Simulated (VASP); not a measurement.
Set up this calculation in VASP 6.6.1, as the native input.

```yaml
Task: single point
Functional: PBE
Potentials_or_basis: VASP PAW PBE potentials, release 64 (Al, Co, O)
Cutoff: 520 eV
k_mesh: 2 × 2 × 2
Occupations: methfessel-paxton, width 0.1 eV
Spin: no spin polarisation
Dipole_correction: no
Further_INCAR_settings: LREAL = Auto; ALGO = Normal; EDIFF = 1e-07; NBANDS = 121
```

The structure of Al16Co16O (a cell with a defect) lies in POSCAR:

```
Al16Co16O
1.0
    0.0000000000      5.7030923000      5.7030923000
    5.7030923000      0.0000000000      5.7030923000
    5.7030923000      5.7030923000      0.0000000000
Al Co O
16 16 1
Direct
   -0.0017344099     -0.0002804619      0.0018911670
    0.2488457008      0.2449625443      0.2608467340
   -0.0043453619      0.0100491097      0.4951177101
    0.2504541264      0.2515528286      0.7497025780
    0.0021846920      0.4998194576     -0.0020242527
    0.2513311945      0.7544009063      0.2394392249
   -0.0044050664      0.4981859578      0.4950127670
    0.2504292277      0.7493997598      0.7497285289
    0.5051449895     -0.0113644487      0.0045602453
    0.7503606421      0.2476207513      0.2497969391
    0.5022932033     -0.0002941387      0.4978627998
    0.7607158138      0.2450164624      0.7488248963
    0.5050407478      0.5006659282      0.0045005409
    0.7503462639      0.7516429289      0.2498106159
    0.4999270308      0.4997978027      0.5002247640
    0.7393133897      0.7544983096      0.7513095133
    0.1283076727      0.1270967507      0.1224064881
    0.3722736523      0.3775320277      0.3767336888
    0.1274770706      0.1223312658      0.6271700179
    0.4101875574      0.3376320071      0.9117891183
    0.1281743240      0.6216339862      0.1231929913
    0.3724191874      0.8736697107      0.3758350536
    0.0883752136      0.6594483838      0.5899662539
    0.3729872126      0.8768221233      0.8726785818
    0.6301889941      0.1198632188      0.1296529954
    0.8729745615      0.3768347744      0.3726759779
    0.6234220512      0.1263841548      0.6278836658
    0.8777513560      0.3776544174      0.8718498208
    0.6274835320      0.6223266806      0.1271816169
    0.8705037090      0.8795472239      0.3699692884
    0.6243199851      0.6217689130      0.6277377801
    0.8769647652      0.8728427909      0.8719830819
    0.2552728280      0.5050830933      0.7448858052
```

The input as run:

INCAR

```
SYSTEM = Al16Co16O
PREC = Accurate
ENCUT = 520
EDIFF = 1E-7
ISMEAR = 1
SIGMA = 0.1
LREAL = Auto
LASPH = .TRUE.
NELM = 80
ALGO = Normal
ISIF = 2
LWAVE = .FALSE.
LCHARG = .FALSE.
GGA = PE
NBANDS = 121
```

KPOINTS

```
Automatic mesh
0
G
  2 2 2
  0 0 0
```

Potentials or basis: VASP PAW PBE potentials, release 64 (Al, Co, O).

The run is started by

```bash
$ cat potpaw_PBE.64/Al/POTCAR potpaw_PBE.64/Co/POTCAR potpaw_PBE.64/O/POTCAR > POTCAR
$ mpirun -np 1 vasp_std > vasp.out
```

It gave:

| Quantity | Value |
| --- | --- |
| Pressure | 5.2 GPa |
| Largest force | 0.041 eV/Å |
| Band gap on the k mesh | zero (bands 99 and 100 overlap by 0.24 eV) |

Caveat: the k points lie up to 0.48 Å⁻¹ apart; the run has no spin polarisation.

It took 35 min on 1 thread of Oxide Virtual Turin-like Processor, on a shared host, peak memory 0.55 GiB.
